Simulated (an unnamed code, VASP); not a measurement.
## One calculation of LaGa3N4, two programs

File INCAR:

```
SYSTEM = LaGa3N4
PREC = Accurate
ENCUT = 520
EDIFF = 1E-6
ISMEAR = -1
SIGMA = 0.02
LREAL = .False.
LASPH = .True.
NELM = 100
ALGO = Normal
ISIF = 2
LWAVE = .False.
LCHARG = .False.
GGA = PE
NBANDS = 45
```

Contents of KPOINTS:

```
regular mesh
0
Gamma
  12 12 2
  0 0 0
```

Contents of POSCAR:

```
LaGa3N4
1.0
    3.3330623007      0.0000000000      0.0000000000
   -1.6665311504      2.8865166248      0.0000000000
    0.0000000000      0.0000000000     11.2289916907
Ga La N
3 1 4
Direct
    0.3333333333      0.6666666667      0.0262458715
    0.3333333333      0.6666666667      0.4757321576
    0.6666666667      0.3333333333      0.2507614379
    0.6666666667      0.3333333333      0.7500925218
    0.3333333333      0.6666666667      0.2009326900
    0.3333333333      0.6666666667      0.6478018789
    0.6666666667      0.3333333333      0.4258709874
    0.6666666667      0.3333333333      0.9725624548
```

Input for the unnamed code:

```yaml
crystal:
  lattice:
    - [3.3330623007, 0.0, 0.0]
    - [-1.6665311504, 2.8865166248, 0.0]
    - [0.0, 0.0, 11.2289916907]
  atoms:
    - { symbol: Ga, position: [0.3333333333, 0.6666666667, 0.0262458715] }
    - { symbol: Ga, position: [0.3333333333, 0.6666666667, 0.4757321576] }
    - { symbol: Ga, position: [0.6666666667, 0.3333333333, 0.2507614379] }
    - { symbol: La, position: [0.6666666667, 0.3333333333, 0.7500925218] }
    - { symbol: "N", position: [0.3333333333, 0.6666666667, 0.20093269] }
    - { symbol: "N", position: [0.3333333333, 0.6666666667, 0.6478018789] }
    - { symbol: "N", position: [0.6666666667, 0.3333333333, 0.4258709874] }
    - { symbol: "N", position: [0.6666666667, 0.3333333333, 0.9725624548] }
kpoints:
  mp_grid: { grid: [12, 12, 2] }
  band_path:
    path:
      - [[0.0, 0.0, 0.0], [0.5, 3.792396195949e-17, -1.348243193715e-18], [0.3333333333333, 0.3333333333333, -2.69648638743e-18], [0.0, 0.0, 0.0], [-3.36928123687e-51, -2.277597608911e-35, 0.5], [0.5, 3.78346936141e-17, 0.5], [0.3333333333333, 0.3333333333333, 0.5], [-3.36928123687e-51, -2.277597608911e-35, 0.5]]
      - [[0.5, 3.78346936141e-17, 0.5], [0.5, 3.792396195949e-17, -1.348243193715e-18]]
      - [[0.3333333333333, 0.3333333333333, 0.5], [0.3333333333333, 0.3333333333333, -2.69648638743e-18]]
    npoints: 10
hamiltonian:
  xc: pbe
scf:
  occupations: { method: fermi_dirac, width: 0.02 }
  n_extra_bands: 6
output:
  forces: true
  stress: true
  eigenvalues: true
  write_density: true
  write_potential: true
  elf: true
  volumetric_format: npy
```

Alike in both runs: task single point; functional PBE; k mesh 12 × 12 × 2; occupations fermi-dirac, width 0.02 eV; no spin polarisation.

|  | VASP | unnamed code |
| --- | --- | --- |
| version | VASP 6.6.1 | unnamed code |
| potentials or method | VASP PAW PBE potentials, release 64 (Ga_d, La, N) | plane waves, PAW |
| plane-wave cutoff (eV) | 520 | 420 |
| valence electrons in the cell | 70 | 70 |

|  | VASP | unnamed code | unnamed code less VASP |
| --- | --- | --- | --- |
| gap on the k mesh at the Fermi level (eV) | 0.83 | 0.82 | -0.010 |
| pressure (GPa) | 4.2 | 4.1 | -0.08 |
| traceless stress, the component that is largest in VASP (GPa) | -0.07 | 0.01 | +0.071 |
| rms of the force components (eV/Å) | 0.075 | 0.073 | -0.0027 |

Atom by atom the forces differ by 0.009 eV/Å (rms over components). With one functional, cell and mesh, what is left measures potentials, basis and numerics.

Neither program's run includes spin-orbit coupling.

Cost of the runs:

- unnamed code: 9.7 s of wall time on 4 threads of an Arm Neoverse V2, started by `dft run input.yaml --threads 4 --pin off --max-ram 6451MiB --backend cpu --events-out ev --progress --plain --runs-dir out`.

Each time is that of a single run on a shared host, so it is rough. A run may also have computed things that aren't shown. The unnamed code was a development build.
